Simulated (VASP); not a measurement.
# S3N2O2 (C2/c) in VASP: electric field gradients with PBE

Aim: the electric field gradients of S3N2O2 with PBE.

Everything below comes from runs of VASP 6.6.1. Logs are shortened: lines on timing, memory, paths and dates and some standing lists are left out, and cuts for length are marked.

## (1) The cell of the first run

Symmetry: C2/c, No. 15, monoclinic system. Conventional cell: a = 16.520 Å, b = 4.560 Å, c = 6.840 Å, α = 90.00°, β = 97.00°, γ = 90.00°. Within 2.2 Å of S (site symmetry 2) lie 2 O at 1.68 Å. Within 2.0 Å of S (site symmetry 1) lie 1 N at 1.50 Å and 1 O at 1.58 Å. Within 2.0 Å of N (site symmetry 1) lie 1 S at 1.50 Å. O (site symmetry 1) has 2 S at 1.58 to 1.68 Å within 2.1 Å.

## (2) Electric field gradients, PBE

File INCAR:

```
PREC = Accurate ; ENCUT = 520
EDIFF = 1E-8 ; ISMEAR = -1
SIGMA = 0.02 ; LREAL = False
LASPH = True ; NELM = 120
ALGO = Normal ; ISIF = 2
LWAVE = False ; LCHARG = False
GGA = PE ; LEFG = True
NBANDS = 53 ; GGA_COMPAT = False
```

File KPOINTS:

```
Automatic mesh
0
Gamma
  6 6 4
```

File POSCAR:

```
S3N2O2
1.0
    8.2599987018     -2.2800000000      0.0000000000
    8.2599987018      2.2800000000      0.0000000000
   -0.8335857969      0.0000000000      6.7890157401
S N O
6 4 4
Direct
    0.1281000000      0.8719000000      0.2500000000
    0.8719000000      0.1281000000      0.7500000000
    0.4264000000      0.8802000000      0.1322000000
    0.1198000000      0.5736000000      0.3678000000
    0.5736000000      0.1198000000      0.8678000000
    0.8802000000      0.4264000000      0.6322000000
    0.1100000000      0.2160000000      0.1210000000
    0.7840000000      0.8900000000      0.3790000000
    0.8900000000      0.7840000000      0.8790000000
    0.2160000000      0.1100000000      0.6210000000
    0.4431000000      0.6923000000      0.1871000000
    0.3077000000      0.5569000000      0.3129000000
    0.5569000000      0.3077000000      0.8129000000
    0.6923000000      0.4431000000      0.6871000000
```

Potentials or basis: VASP PAW PBE potentials, release 64 (S, N, O).

Command:

```sh
> cat potpaw_PBE.64/S/POTCAR potpaw_PBE.64/N/POTCAR potpaw_PBE.64/O/POTCAR > POTCAR
> mpirun -np 1 vasp_std > vasp.out
```

OUTCAR:

```text
PREC = Accurate
   ENCUT = 520
   EDIFF = 1E-8
   ISMEAR = -1
   LREAL = False
   LASPH = True
   NELM = 120
   ISIF = 2
   GGA = PE

 ion  position               nearest neighbor table
   1  0.128  0.872  0.250-  11 1.68  12 1.68
   2  0.872  0.128  0.750-  13 1.68  14 1.68
   3  0.426  0.880  0.132-   7 1.50  11 1.58
   4  0.120  0.574  0.368-   8 1.50  12 1.58
   5  0.574  0.120  0.868-   9 1.50  13 1.58
   6  0.880  0.426  0.632-  10 1.50  14 1.58
   7  0.110  0.216  0.121-   3 1.50
   8  0.784  0.890  0.379-   4 1.50
   9  0.890  0.784  0.879-   5 1.50
  10  0.216  0.110  0.621-   6 1.50
  11  0.443  0.692  0.187-   3 1.58   1 1.68
  12  0.308  0.557  0.313-   4 1.58   1 1.68
  13  0.557  0.308  0.813-   5 1.58   2 1.68
  14  0.692  0.443  0.687-   6 1.58   2 1.68

  LATTYP: Found a base centered monoclinic cell.
 ALAT       =    16.5199974036
 B/A-ratio  =     0.2760290991
 C/A-ratio  =     0.4140436486
 COS(beta)  =    -0.1218692686

  Lattice vectors:

 A1 = (   8.2599987018,  -2.2800000000,   0.0000000000)
 A2 = (   8.2599987018,   2.2800000000,   0.0000000000)
 A3 = (  -0.8335857969,   0.0000000000,   6.7890157401)

Analysis of symmetry for initial positions (statically):
=====================================================================
 Subroutine PRICEL returns:
 Original cell was already a primitive cell.

 Routine SETGRP: Setting up the symmetry group for a
 base centered monoclinic supercell.

 Subroutine GETGRP returns: Found  4 space group operations
 (whereof  2 operations were pure point group operations)
 out of a pool of  4 trial point group operations.

The static configuration has the point symmetry S_2 .
 The point group associated with its full space group is C_2h.

Analysis of symmetry for dynamics (positions and initial velocities):
=====================================================================
 Subroutine PRICEL returns:
 Original cell was already a primitive cell.

 Routine SETGRP: Setting up the symmetry group for a
 base centered monoclinic supercell.

 Subroutine GETGRP returns: Found  4 space group operations
 (whereof  2 operations were pure point group operations)
 out of a pool of  4 trial point group operations.

The dynamic configuration has the point symmetry S_2 .
[... 1523 lines left out ...]
      8.05160      1.69586      1.69725        -0.000000      0.800800      0.000000
      7.63481     -1.69586      5.09176        -0.000000     -0.800800      0.000000
     10.68231      1.03466      0.89751         2.608444      2.777511     -0.663790
      5.42089      1.03466      2.49700        -2.608444      2.777511      0.663790
      5.00410     -1.03466      5.89151        -2.608444     -2.777511      0.663790
     10.26552     -1.03466      4.29202         2.608444     -2.777511     -0.663790
      2.59190      0.24168      0.82147        -0.041000     -1.878771      0.136496
     13.51131      0.24168      2.57304         0.041000     -1.878771     -0.136496
     13.09452     -0.24168      5.96754         0.041000      1.878771     -0.136496
      2.17510     -0.24168      4.21598        -0.041000      1.878771      0.136496
      9.22244      0.56818      1.27022        -2.666974     -1.323614      0.730028
      6.88077      0.56818      2.12428         2.666974     -1.323614     -0.730028
      6.46397     -0.56818      5.51879         2.666974      1.323614     -0.730028
      8.80565     -0.56818      4.66473        -2.666974      1.323614      0.730028
 -----------------------------------------------------------------------------------
    total drift:                               -0.000000      0.000000      0.000000

  FREE ENERGIE OF THE ION-ELECTRON SYSTEM (eV)
  ---------------------------------------------------
  free  energy   TOTEN  =       -72.9010671533 eV

  energy  without entropy=      -72.9010671533  energy(sigma->0) =      -72.90106715

 Electric field gradients (V/A^2)
---------------------------------------------------------------------
 ion       V_xx      V_yy      V_zz      V_xy      V_xz      V_yz
---------------------------------------------------------------------
   1     202.358   150.364  -352.722     0.000  -243.220    -0.000
   2     202.358   150.364  -352.722    -0.000  -243.220     0.000
   3     133.552  -140.750     7.198    97.475   -31.204   -24.137
   4     133.552  -140.750     7.198   -97.475   -31.204    24.137
   5     133.552  -140.750     7.198    97.475   -31.204   -24.137
   6     133.552  -140.750     7.198   -97.475   -31.204    24.137
   7     -60.029   -26.320    86.350    17.429    39.130    -4.148
   8     -60.029   -26.320    86.350   -17.429    39.130     4.148
   9     -60.029   -26.320    86.350    17.429    39.130    -4.148
  10     -60.029   -26.320    86.350   -17.429    39.130     4.148
  11     110.902   -27.943   -82.959   -72.433   -67.506    28.643
  12     110.902   -27.943   -82.959    72.433   -67.506   -28.643
  13     110.902   -27.943   -82.959   -72.433   -67.506    28.643
  14     110.902   -27.943   -82.959    72.433   -67.506   -28.643
---------------------------------------------------------------------

 Electric field gradients after diagonalization (V/A^2)
 (convention: |V_zz| > |V_xx| > |V_yy|)
----------------------------------------------------------------------
 ion       V_xx      V_yy      V_zz     asymmetry (V_yy - V_xx)/ V_zz
----------------------------------------------------------------------
   1     293.850   150.364  -444.214       0.323
   2     293.850   150.364  -444.214       0.323
   3    -172.896    -0.079   172.975       0.999
   4    -172.896    -0.079   172.975       0.999
   5    -172.896    -0.079   172.975       0.999
   6    -172.896    -0.079   172.975       0.999
   7     -76.260   -19.894    96.154       0.586
   8     -76.260   -19.894    96.154       0.586
   9     -76.260   -19.894    96.154       0.586
  10     -76.260   -19.894    96.154       0.586
  11    -104.768   -58.850   163.618       0.281
  12    -104.768   -58.850   163.618       0.281
  13    -104.768   -58.850   163.618       0.281
  14    -104.768   -58.850   163.618       0.281
----------------------------------------------------------------------

           NMR quadrupolar parameters

 Cq : quadrupolar parameter    Cq=e*Q*V_zz/h
 eta: asymmetry parameters     (V_yy - V_xx)/ V_zz
 Q  : nuclear electric quadrupole moment in mb (millibarn)
----------------------------------------------------------------------
 ion       Cq(MHz)       eta       Q (mb)
----------------------------------------------------------------------
   1      -1.074       0.323       1.000
   2      -1.074       0.323       1.000
   3       0.418       0.999       1.000
   4       0.418       0.999       1.000
   5       0.418       0.999       1.000
   6       0.418       0.999       1.000
   7       0.232       0.586       1.000
   8       0.232       0.586       1.000
   9       0.232       0.586       1.000
  10       0.232       0.586       1.000
  11       0.396       0.281       1.000
  12       0.396       0.281       1.000
  13       0.396       0.281       1.000
  14       0.396       0.281       1.000
----------------------------------------------------------------------
```

OSZICAR:

```text
N       E                     dE             d eps       ncg     rms          rms(c)
DAV:   1     0.543931392176E+03    0.54393E+03   -0.38384E+04  4982   0.134E+03
DAV:   2    -0.336743902391E+02   -0.57761E+03   -0.55262E+03  6244   0.293E+02
DAV:   3    -0.834826931933E+02   -0.49808E+02   -0.48863E+02  5972   0.930E+01
[... 12 lines left out ...]
DAV:  16    -0.729010671639E+02   -0.22221E-05   -0.12564E-05  5943   0.157E-02    0.702E-03
DAV:  17    -0.729010672376E+02   -0.73725E-07   -0.48532E-07  6167   0.331E-03    0.437E-03
DAV:  18    -0.729010671974E+02    0.40225E-07   -0.62165E-08  5823   0.136E-03    0.220E-03
DAV:  19    -0.729010671539E+02    0.43531E-07   -0.39976E-08  4871   0.895E-04    0.809E-04
DAV:  20    -0.729010671533E+02    0.57753E-09   -0.76565E-09  3191   0.481E-04
   1 F= -.72901067E+02 E0= -.72901067E+02  d E =-.182488E-10
```

stdout:

```text
POSCAR found type information on POSCAR S N O
 POSCAR found :  3 types and      14 ions
 scaLAPACK will be used
 LDA part: xc-table for (Slater+PW92), standard interpolation
 POSCAR, INCAR and KPOINTS ok, starting setup
 FFT: planning ... GRIDC
 FFT: planning ... GRID_SOFT
 FFT: planning ... GRID
 WAVECAR not read
 entering main loop
ion   1

ion   2

ion   3
     0.0000369    -2.4075416     0.3465000    -5.6296759    -0.2250863    -9.8885496
     0.0000508    -2.4075415     0.3465000    -5.6296759    -0.2250863    -9.8885496
     0.0000700    -2.4075415     0.3465000    -5.6296759    -0.2250863    -9.8885495
     0.0000964    -2.4075414     0.3465000    -5.6296759    -0.2250864    -9.8885494

     0.0000369   -84.0042155    20.5382959   -11.2273789    25.5383137  -124.1101966
     0.0000508   -84.0040631    20.5382581   -11.2273710    25.5382650  -124.1099857
     0.0000700   -84.0038098    20.5381952   -11.2273578    25.5381840  -124.1096352
     0.0000964   -84.0033921    20.5380915   -11.2273361    25.5380505  -124.1090573
[... 106 lines left out ...]
     0.0000293    67.0154358   -26.0674639    61.0631601    58.3315357   -60.1849359
     0.0000403    67.0154245   -26.0674594    61.0631494    58.3315255   -60.1849253
     0.0000555    67.0154053   -26.0674519    61.0631310    58.3315080   -60.1849073
     0.0000765    67.0153730   -26.0674392    61.0631001    58.3314787   -60.1848771

ion  14
     0.0000293   -22.5661036     8.6303962
```

Run time: 22 min. Hardware: 1 thread of Oxide Virtual Turin-like, shared host; peak memory 0.78 GiB.

Results:

```
Free energy                             : -72.9011 eV
Pressure                                : 2.8 GPa
Largest force                           : 3.868 eV/Å
Band gap on the k mesh                  : 1.25 eV (least direct gap 1.37 eV)
Largest electric field gradient by atom : S -444.2, +173.0 (each value once); N +96.2; O +163.6 V/Å²
```

Forces in eV/Å, atoms in the order of the input:
```
S    0.000  0.801  0.000
S    0.000 -0.801  0.000
S    2.608  2.778 -0.664
S   -2.608  2.778  0.664
S   -2.608 -2.778  0.664
S    2.608 -2.778 -0.664
N   -0.041 -1.879  0.136
N    0.041 -1.879 -0.136
N    0.041  1.879 -0.136
N   -0.041  1.879  0.136
O   -2.667 -1.324  0.730
O    2.667 -1.324 -0.730
O    2.667  1.324 -0.730
O   -2.667  1.324  0.730
```

Stress tensor (GPa, compression positive):
```
 9.11  0.00 -1.81
 0.00 -2.72  0.00
-1.81  0.00  2.01
```

Electric field gradients, principal values (V/Å²):
| atom | least | middle | greatest (by size) |
| --- | --- | --- | --- |
| 1 S | 150.364 | 293.850 | -444.214 |
| 2 S | 150.364 | 293.850 | -444.214 |
| 3 S | -0.079 | -172.896 | 172.975 |
| 4 S | -0.079 | -172.896 | 172.975 |
| 5 S | -0.079 | -172.896 | 172.975 |
| 6 S | -0.079 | -172.896 | 172.975 |
| 7 N | -19.894 | -76.260 | 96.154 |
| 8 N | -19.894 | -76.260 | 96.154 |
| 9 N | -19.894 | -76.260 | 96.154 |
| 10 N | -19.894 | -76.260 | 96.154 |
| 11 O | -58.850 | -104.768 | 163.618 |
| 12 O | -58.850 | -104.768 | 163.618 |
| 13 O | -58.850 | -104.768 | 163.618 |
| 14 O | -58.850 | -104.768 | 163.618 |

Caveat: the stress differs along the axes, from -3 to 9 GPa; this functional lacks dispersion, which holds the molecules together, so the pressure and a relaxed volume are unreliable; without QUAD_EFG the Cq values of the log hold for a quadrupole moment of 1 mb, not for the nuclei; forces of over 1 eV/Å act on the atoms, so gaps and moduli don't describe the material at rest. As with any semilocal functional, this PBE gap is likely too small.
